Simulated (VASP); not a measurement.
Input of a VASP 6.6.1 run:

The input INCAR:

```
PREC = Accurate
ENCUT = 600
EDIFF = 1E-6
ISMEAR = 0
SIGMA = 0.01
LREAL = False
LASPH = True
NELM = 120
ALGO = Normal
ISIF = 2
LWAVE = False
LCHARG = False
GGA = PE
NBANDS = 11
GGA_COMPAT = False
```

Contents of KPOINTS:

```
Automatic mesh
0
Gamma
  10 10 10
```

POSCAR

```
SiC
1.0
    0.0000000000      2.1898675892      2.1898675892
    2.1898675892      0.0000000000      2.1898675892
    2.1898675892      2.1898675892      0.0000000000
Si C
1 1
Direct
    0.0000000000      0.0000000000      0.0000000000
    0.2500000000      0.2500000000      0.2500000000
```

Potentials or basis: VASP PAW PBE potentials, release 64 (Si, C).

The run is started by

```bash
$ cat potpaw_PBE.64/Si/POTCAR potpaw_PBE.64/C/POTCAR > POTCAR
$ mpirun -np 1 vasp_std > vasp.out
```

Task: What does it give for the band gap on the k mesh?

Result: 1.37 eV (least direct gap 4.53 eV).

Task: Predict the pressure.

Result: -0.2 GPa.

A k mesh can miss the band edges.

Timing: the PBE single point behind this (2 atoms in its input) took 14 s of wall time on one MPI rank of Intel Xeon Platinum 8259CL (Skylake/Cascade Lake). The host was shared with other jobs.
